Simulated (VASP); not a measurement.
# LiBe (P2_1/m) in VASP: single point with PBE+D4

Aim: the single point of LiBe with PBE+D4.

Everything below comes from runs of VASP 6.6.1. Logs are shortened: lines on timing, memory, paths and dates and some standing lists are left out, and cuts for length are marked.

## 1. The cell of the first run

Symmetry: P2_1/m, No. 11, monoclinic system. Conventional cell: a = 2.296 Å, b = 3.613 Å, c = 5.528 Å, α = 90.00°, β = 94.17°, γ = 90.00°. Within 3.0 Å of Li (site symmetry m) lie 6 Li at 2.30 to 2.82 Å and 5 Be at 2.33 to 2.65 Å. Within 3.0 Å of Be (site symmetry m) lie 6 Be at 2.28 to 2.32 Å and 5 Li at 2.33 to 2.65 Å.

## 2. Single point, PBE+D4

INCAR

```
PREC = Accurate ; ENCUT = 750
EDIFF = 1E-6 ; ISMEAR = -1
SIGMA = 0.01 ; LREAL = F
LASPH = T ; NELM = 120
ALGO = Normal ; ISIF = 2
LWAVE = F ; LCHARG = F
GGA = PE ; IVDW = 13
NBANDS = 13 ; GGA_COMPAT = F
```

KPOINTS

```
regular mesh
0
Gamma
  8 5 4
```

POSCAR

```
LiBe
1.0
    2.2959860000      0.0000000000      0.0000000000
    0.0000000000      3.6127730000      0.0000000000
   -0.4017430000      0.0000000000      5.5135260000
Li Be
2 2
Direct
    0.7368480000      0.2500000000      0.1548580000
    0.2631520000      0.7500000000      0.8451420000
    0.7564180000      0.2500000000      0.5761720000
    0.2435820000      0.7500000000      0.4238280000
```

Potentials or basis: VASP PAW PBE potentials, release 64 (Li_sv, Be).

Run with:

```console
> cat potpaw_PBE.64/Li_sv/POTCAR potpaw_PBE.64/Be/POTCAR > POTCAR
> mpirun -np 1 vasp_std > vasp.out
```

OUTCAR:

```text
PREC = Accurate
   ENCUT = 750
   EDIFF = 1E-6
   ISMEAR = -1
   LREAL = F
   LASPH = T
   NELM = 120
   ISIF = 2
   GGA = PE
   IVDW = 13

 ion  position               nearest neighbor table
   1  0.737  0.250  0.155-   3 2.33
   2  0.263  0.750  0.845-   4 2.33
   3  0.756  0.250  0.576-   4 2.28   4 2.28   4 2.32   4 2.32   1 2.33
   4  0.244  0.750  0.424-   3 2.28   3 2.28   3 2.32   3 2.32   2 2.33

  LATTYP: Found a simple monoclinic cell.
 ALAT       =     2.2959860000
 B/A-ratio  =     1.5735169988
 C/A-ratio  =     2.4077425225
 COS(beta)  =    -0.0726723225

  Lattice vectors:

 A1 = (   2.2959860000,   0.0000000000,   0.0000000000)
 A2 = (   0.0000000000,   3.6127730000,   0.0000000000)
 A3 = (  -0.4017430000,   0.0000000000,   5.5135260000)

Analysis of symmetry for initial positions (statically):
=====================================================================
 Subroutine PRICEL returns:
 Original cell was already a primitive cell.

 Routine SETGRP: Setting up the symmetry group for a
 simple monoclinic supercell.

 Subroutine GETGRP returns: Found  4 space group operations
 (whereof  2 operations were pure point group operations)
 out of a pool of  4 trial point group operations.

The static configuration has the point symmetry S_2 .
 The point group associated with its full space group is C_2h.

Analysis of symmetry for dynamics (positions and initial velocities):
=====================================================================
 Subroutine PRICEL returns:
 Original cell was already a primitive cell.

 Routine SETGRP: Setting up the symmetry group for a
 simple monoclinic supercell.

 Subroutine GETGRP returns: Found  4 space group operations
 (whereof  2 operations were pure point group operations)
 out of a pool of  4 trial point group operations.

The dynamic configuration has the point symmetry S_2 .
 The point group associated with its full space group is C_2h.

 Subroutine INISYM returns: Found  4 space group operations
 (whereof  2 operations are pure point group operations),
 and found     1 'primitive' translations

----------------------------------------------------------------------------------------

                                     Primitive cell

  volume of cell :      45.7340

  direct lattice vectors                    reciprocal lattice vectors
     2.295986000  0.000000000  0.000000000     0.435542725  0.000000000  0.031735815
     0.000000000  3.612773000  0.000000000     0.000000000  0.276795691  0.000000000
    -0.401743000  0.000000000  5.513526000     0.000000000  0.000000000  0.181372138
[... 103 lines left out ...]
   ISMEAR =    -1;   SIGMA  =   0.01  broadening in eV -4-tet -1-fermi 0-gaus
   EFERMI_NEDOS =   21; number of points for ismear=-14 and -15
   IALGO  =     38    algorithm
   IMIX   =      4    mixing-type and parameters
     AMIX     =   0.40;   BMIX     =  1.00
     AMIX_MAG =   1.60;   BMIX_MAG =  1.00
  volume/ion in A,a.u.               =      11.43        77.16
  Fermi-wavevector in a.u.,A,eV,Ry     =   0.986268  1.863777 13.234728  0.972725
  Thomas-Fermi vector in A             =   2.117637
   LORBIT       =      0    0 simple, 1 ext, 2 COOP (PROOUT), +10 PAW based schemes
   GGA     = PE    functional components
   LHFCALC =     F    Hartree Fock is set to
   AEXX    =    0.0000 exact exchange contribution
   IVDW    =    13    specifies the selected vdW correction
   LEPSILON=     F    determine dielectric tensor
   LRPA    =     F    only Hartree local field effects (RPA)
 non-spin polarized calculation
  energy-cutoff  :      750.00
  volume of cell :       45.73
 maximum number of plane-waves:      2158
 NGX is ok and might be reduce to    24

 number of electron      10.0000003 magnetization

 Free energy of the ion-electron system (eV)
  ---------------------------------------------------
  ext. energy  EPLUGINS =         0.00000000
  ---------------------------------------------------
  free energy    TOTEN  =       -10.69006912 eV

  energy without entropy =      -10.68917107  energy(sigma->0) =      -10.68962010

 E-fermi :   3.0766     XC(G=0):  -8.9333

 val. band max:        3.0682431376   @ k =   0.3750   0.2000   0.5000
 cond. band min:       3.0810759168   @ k =   0.2500   0.4000   0.5000
 fundamental gap:      0.0128327792
 Fermi energy:         3.0765983222

 k-point     1 :       0.0000    0.0000    0.0000
  band No.  band energies     occupation
      1     -43.0089      2.00000
      2     -42.9657      2.00000
      3      -4.3496      2.00000
      4       0.1403      2.00000
      5       0.9998      2.00000
      6       2.4680      2.00000
      7       7.5725      0.00000
      8       8.8389      0.00000
      9       9.1235      0.00000
     10       9.8840      0.00000
     11      13.3765      0.00000
     12      13.7949      0.00000
     13      15.8147      0.00000
[... 354 lines left out ...]
  band No.  band energies     occupation
      1     -43.0044      2.00000
      2     -42.9695      2.00000
      3      -3.9694      2.00000
      4      -0.4768      2.00000
      5       0.9362      2.00000
      6       2.3999      2.00000
      7       5.7524      0.00000
      8       8.8481      0.00000
      9       9.7256      0.00000
     10      10.6378      0.00000
     11      14.5202      0.00000
     12      15.1023      0.00000
     13      16.2204      0.00000

 [... further k-points ...]

------------------------ aborting loop because EDIFF is reached ----------------------------------------

  DFT-D4 for vdW energy calculation

  Edisp (eV):   -0.22576

  FORCE on cell =-STRESS in cart. coord.  units (eV):
  Direction    XX          YY          ZZ          XY          YZ          ZX
  --------------------------------------------------------------------------------------
  -------------------------------------------------------------------------------------
  Total      -0.71795    -0.08940    -0.06230     0.00000     0.00000     0.24669
  in kB     -25.15163    -3.13190    -2.18266     0.00000     0.00000     8.64226
  external pressure =      -10.16 kB  Pullay stress =        0.00 kB

 VOLUME and BASIS-vectors are now :
 -----------------------------------------------------------------------------
  energy-cutoff  :      750.00
  volume of cell :       45.73
      direct lattice vectors                 reciprocal lattice vectors
     2.295986000  0.000000000  0.000000000     0.435542725  0.000000000  0.031735815
     0.000000000  3.612773000  0.000000000     0.000000000  0.276795691  0.000000000
    -0.401743000  0.000000000  5.513526000     0.000000000  0.000000000  0.181372138

 POSITION                                       TOTAL-FORCE (eV/Angst)
 -----------------------------------------------------------------------------------
      1.62958      0.90319      0.85381        -0.002657     -0.000000      0.073554
      0.26466      2.70958      4.65971         0.002657     -0.000000     -0.073554
      1.50525      0.90319      3.17674         0.007277      0.000000     -0.087140
      0.38899      2.70958      2.33679        -0.007277     -0.000000      0.087140
 -----------------------------------------------------------------------------------
    total drift:                                0.000000      0.000000     -0.000000

  FREE ENERGIE OF THE ION-ELECTRON SYSTEM (eV)
  ---------------------------------------------------
  free  energy   TOTEN  =       -10.9158311695 eV

  energy  without entropy=      -10.9149331254  energy(sigma->0) =      -10.91538215
```

stdout:

```text
POSCAR found type information on POSCAR LiBe
 POSCAR found :  2 types and       4 ions
 scaLAPACK will be used
 LDA part: xc-table for (Slater+PW92), standard interpolation
 POSCAR, INCAR and KPOINTS ok, starting setup
 FFT: planning ... GRIDC
 FFT: planning ... GRID_SOFT
 FFT: planning ... GRID
 WAVECAR not read
 entering main loop
```

Wall time 35 s (1 thread of Intel Xeon (Emerald Rapids), shared host); peak memory 0.21 GiB.

What came out:

- Free energy: -10.9158 eV
- Pressure: -1.0 GPa
- Largest force: 0.087 eV/Å
- Band gap on the k mesh: zero (bands 5 and 6 overlap by 4.41 eV)
- Dispersion energy per atom: -0.056 eV

Forces on the atoms (eV/Å):
```
Li  -0.003  0.000  0.074
Li   0.003  0.000 -0.074
Be   0.007  0.000 -0.087
Be  -0.007  0.000  0.087
```
